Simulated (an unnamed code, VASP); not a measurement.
**AlGa2N3: VASP beside the unnamed code**

```
Al Ga N
1.0
     3.40267    0.00000    0.00000
    -1.70134    2.94680    0.00000
     0.00000    0.00000    8.33481
Al Ga N
1 2 3
Direct
  0.00000 0.00000 0.50000
  0.33333 0.66667 0.16667
  0.66667 0.33333 0.83333
  0.33333 0.66667 0.66667
  0.66667 0.33333 0.33333
  0.00000 0.00000 0.00000
```

Alike in both runs: task relaxation of cell and atoms; functional PBE; k mesh 6 × 6 × 2; occupations gaussian, width 0.1 eV; no spin polarisation.

|  | VASP | unnamed code |
| --- | --- | --- |
| version | VASP 6.6.1 | unnamed code |
| potentials or method | VASP PAW PBE potentials, release 64 (Al, Ga_d, N), cutoff 600 eV | scalar-relativistic, plane waves, PAW |
| valence electrons in the cell | 44 | 44 |

|  | VASP | unnamed code | unnamed code less VASP |
| --- | --- | --- | --- |
| gap on the k mesh at the Fermi level, each at its own relaxed structure (eV) | 1.45 | 1.49 | +0.032 |
| relaxed volume (Å³/atom) | 9.31 | 9.29 | -0.020 |
| relaxed length of the cell vector where the two differ most in proportion (Å) | 2.974 | 2.972 | -0.0022 |

Noted on VASP's run: the volume moved by over 15 %.

How long it took:

|  | VASP | unnamed code |
| --- | --- | --- |
| wall time | not given | 19 s |
| run on | 1 core | 1 thread |
| processor | Intel Xeon 8259CL | Intel Xeon Platinum 8488C (Sapphire Rapids) |
| launch command | `mpirun -np 1 vasp_std > vasp.out` | `dft run input.yaml --threads 1 --pin off --max-ram 2560MiB --backend cpu --events-out ev --progress --plain --runs-dir out` |

Each time is that of a single run on a shared host, so it is rough. The unnamed code's time covers its whole relaxation, of 10 steps. The unnamed code was a development build. These times show the scale of the cost.
